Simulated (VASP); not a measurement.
# MgSe (l) (F-43m) in VASP: single point with LDA

Aim: the single point of MgSe (l) with LDA.

All numbers are computed with VASP 6.6.1; they aren't measurements. Logs are shortened: lines on timing, memory, paths and dates and some standing lists are left out, and cuts for length are marked.

## Step 1: The cell of the first run

It takes space group F-43m (No. 216, cubic). Conventional cell: a = 5.871 Å, b = 5.871 Å, c = 5.871 Å, α = 90.00°, β = 90.00°, γ = 90.00°. Within 3.4 Å of Mg (site symmetry -43m) lie 4 Se at 2.54 Å. Se (site symmetry -43m) has 4 Mg at 2.54 Å within 3.4 Å.

## Step 2: Single point, LDA

File INCAR:

```
SYSTEM = MgSe
PREC = Accurate
ENCUT = 600
EDIFF = 1E-6
ISMEAR = 0
SIGMA = 0.02
LREAL = .FALSE.
LASPH = .TRUE.
NELM = 120
ALGO = Normal
ISIF = 2
LWAVE = .FALSE.
LCHARG = .FALSE.
NBANDS = 11
GGA_COMPAT = .FALSE.
```

File KPOINTS:

```
regular mesh
0
G
  8 8 8
  0 0 0
```

File POSCAR:

```
MgSe
1.0
    0.0000000000      2.9356600671      2.9356600671
    2.9356600671      0.0000000000      2.9356600671
    2.9356600671      2.9356600671      0.0000000000
Mg Se
1 1
Direct
    0.0000000000      0.0000000000      0.0000000000
    0.2500000000      0.2500000000      0.2500000000
```

Potentials or basis: VASP PAW LDA potentials, release 64 (Mg, Se).

Started as:

```bash
$ cat potpaw_LDA.64/Mg/POTCAR potpaw_LDA.64/Se/POTCAR > POTCAR
$ mpirun -np 1 vasp_std > vasp.out
```

OUTCAR:

```text
SYSTEM = MgSe
   PREC = Accurate
   ENCUT = 600
   EDIFF = 1E-6
   ISMEAR = 0
   LREAL = .FALSE.
   LASPH = .TRUE.
   NELM = 120
   ISIF = 2

 ion  position               nearest neighbor table
   1  0.000  0.000  0.000-   2 2.54   2 2.54   2 2.54   2 2.54
   2  0.250  0.250  0.250-   1 2.54   1 2.54   1 2.54   1 2.54

  LATTYP: Found a face centered cubic cell.
 ALAT       =     5.8713201342

  Lattice vectors:

 A1 = (   0.0000000000,   2.9356600671,   2.9356600671)
 A2 = (   2.9356600671,   0.0000000000,   2.9356600671)
 A3 = (   2.9356600671,   2.9356600671,   0.0000000000)

Analysis of symmetry for initial positions (statically):
=====================================================================
 Subroutine PRICEL returns:
 Original cell was already a primitive cell.

 Routine SETGRP: Setting up the symmetry group for a
 face centered cubic supercell.

 Subroutine GETGRP returns: Found 24 space group operations
 (whereof 24 operations were pure point group operations)
 out of a pool of 48 trial point group operations.

The static configuration has the point symmetry T_d .

Analysis of symmetry for dynamics (positions and initial velocities):
=====================================================================
 Subroutine PRICEL returns:
 Original cell was already a primitive cell.

 Routine SETGRP: Setting up the symmetry group for a
 face centered cubic supercell.

 Subroutine GETGRP returns: Found 24 space group operations
 (whereof 24 operations were pure point group operations)
 out of a pool of 48 trial point group operations.

The dynamic configuration has the point symmetry T_d .

 Subroutine INISYM returns: Found 24 space group operations
 (whereof 24 operations are pure point group operations),
 and found     1 'primitive' translations

----------------------------------------------------------------------------------------

                                     Primitive cell

  volume of cell :      50.5996

  direct lattice vectors                    reciprocal lattice vectors
     0.000000000  2.935660067  2.935660067    -0.170319447  0.170319447  0.170319447
     2.935660067  0.000000000  2.935660067     0.170319447 -0.170319447  0.170319447
     2.935660067  2.935660067  0.000000000     0.170319447  0.170319447 -0.170319447

  length of vectors
     4.151650281  4.151650281  4.151650281     0.295001936  0.295001936  0.295001936

  position of ions in fractional coordinates (direct lattice)
     0.000000000  0.000000000  0.000000000
     0.250000000  0.250000000  0.250000000

  ion indices of the primitive-cell ions
   primitive index   ion index
[... 85 lines left out ...]
   NELECT =       8.0000    total number of electrons
   NUPDOWN=      -1.0000    fix difference up-down
   EMIN   =  10.00;   EMAX   =-10.00  energy-range for DOS
   EFERMI =   0.00;   METHOD = LEGACY
   ISMEAR =     0;   SIGMA  =   0.02  broadening in eV -4-tet -1-fermi 0-gaus
   EFERMI_NEDOS =   21; number of points for ismear=-14 and -15
   IALGO  =     38    algorithm
   IMIX   =      4    mixing-type and parameters
     AMIX     =   0.40;   BMIX     =  1.00
     AMIX_MAG =   1.60;   BMIX_MAG =  1.00
  volume/ion in A,a.u.               =      25.30       170.73
  Fermi-wavevector in a.u.,A,eV,Ry     =   0.885229  1.672841 10.661943  0.783631
  Thomas-Fermi vector in A             =   2.006235
   LORBIT       =      0    0 simple, 1 ext, 2 COOP (PROOUT), +10 PAW based schemes
   GGA     = CA    functional components
   LHFCALC =     F    Hartree Fock is set to
   AEXX    =    0.0000 exact exchange contribution
   IVDW    =     0    specifies the selected vdW correction
   LEPSILON=     F    determine dielectric tensor
   LRPA    =     F    only Hartree local field effects (RPA)
 non-spin polarized calculation
 Gauss-broadening in eV      SIGMA  =   0.02
  energy-cutoff  :      600.00
  volume of cell :       50.60
 maximum number of plane-waves:      1708
 NGX is ok and might be reduce to    36
   NGX = 17   NGY = 17   NGZ = 17

 number of electron       8.0000000 magnetization

 Free energy of the ion-electron system (eV)
  ---------------------------------------------------
  ext. energy  EPLUGINS =         0.00000000
  ---------------------------------------------------
  free energy    TOTEN  =        -8.47060339 eV

  energy without entropy =       -8.47060339  energy(sigma->0) =       -8.47060339

 E-fermi :   0.9404     XC(G=0):  -8.6606

 val. band max:        0.8048684799   @ k =   0.0000   0.0000   0.0000
 cond. band min:       3.3711962187   @ k =   0.0000   0.0000   0.0000
 fundamental gap:      2.5663277388
 Fermi energy:         0.9403778196

 k-point     1 :       0.0000    0.0000    0.0000
  band No.  band energies     occupation
      1     -10.9634      2.00000
      2       0.8049      2.00000
      3       0.8049      2.00000
      4       0.8049      2.00000
      5       3.3712      0.00000
      6       7.8855      0.00000
      7       7.8855      0.00000
      8       7.8855      0.00000
      9      11.1390      0.00000
     10      11.1390      0.00000
     11      12.4389      0.00000
[... 309 lines left out ...]
 k-point    24 :      -0.3750    0.2500    0.1250
  band No.  band energies     occupation
      1     -10.2503      2.00000
      2      -2.2471      2.00000
      3      -0.6798      2.00000
      4       0.0508      2.00000
      5       6.1636      0.00000
      6       6.5449      0.00000
      7       8.9195      0.00000
      8       9.1419      0.00000
      9      11.0848      0.00000
     10      12.7321      0.00000
     11      14.3325      0.00000

 [... further k-points ...]

------------------------ aborting loop because EDIFF is reached ----------------------------------------

  FORCE on cell =-STRESS in cart. coord.  units (eV):
  Direction    XX          YY          ZZ          XY          YZ          ZX
  --------------------------------------------------------------------------------------
  -------------------------------------------------------------------------------------
  Total       -0.0492327     -0.0492327     -0.0492327     -0.0000000     -0.0000000     -0.0000000
  in kB       -1.5588955     -1.5588955     -1.5588955     -0.0000000     -0.0000000     -0.0000000
  external PRESSURE =      -1.5588955 kB  Pullay stress =       0.0000000 kB

 VOLUME and BASIS-vectors are now :
 -----------------------------------------------------------------------------
  energy-cutoff  :      600.00
  volume of cell :       50.60
      direct lattice vectors                 reciprocal lattice vectors
     0.000000000  2.935660067  2.935660067    -0.170319447  0.170319447  0.170319447
     2.935660067  0.000000000  2.935660067     0.170319447 -0.170319447  0.170319447
     2.935660067  2.935660067  0.000000000     0.170319447  0.170319447 -0.170319447

 POSITION                                       TOTAL-FORCE (eV/Angst)
 -----------------------------------------------------------------------------------
      0.00000      0.00000      0.00000         0.000000     -0.000000      0.000000
      1.46783      1.46783      1.46783        -0.000000      0.000000     -0.000000
 -----------------------------------------------------------------------------------
    total drift:                                0.000000      0.000000      0.000000

  FREE ENERGIE OF THE ION-ELECTRON SYSTEM (eV)
  ---------------------------------------------------
  free  energy   TOTEN  =        -8.4706033855 eV

  energy  without entropy=       -8.4706033855  energy(sigma->0) =       -8.47060339
```

Wall time 23 s (1 thread of AMD EPYC 9R14 (Zen 4), shared host); peak memory 0.15 GiB.

Results:

```yaml
Free_energy: -8.4706 eV
Pressure: -0.2 GPa
Band_gap_on_the_k_mesh: 2.57 eV, direct
```

Levels at points of the mesh, in eV from the valence-band top:
| k point | band 1 | band 2 | band 3 | band 4 | band 5 | band 6 | band 7 | band 8 | band 9 |
| --- | --- | --- | --- | --- | --- | --- | --- | --- | --- |
| (0.00, 0.00, 0.00) | -11.77 | 0.00 | 0.00 | 0.00 | 2.57 | 7.08 | 7.08 | 7.08 | 10.33 |
| (0.50, 0.00, 0.00) | -11.16 | -3.40 | -0.39 | -0.39 | 4.15 | 6.86 | 6.86 | 8.13 | 11.59 |
| (0.50, 0.50, 0.00) | -10.96 | -3.10 | -1.18 | -1.18 | 3.23 | 4.78 | 10.83 | 11.33 | 11.33 |

A hybrid or GW would open this gap; LDA tends to underestimate it.
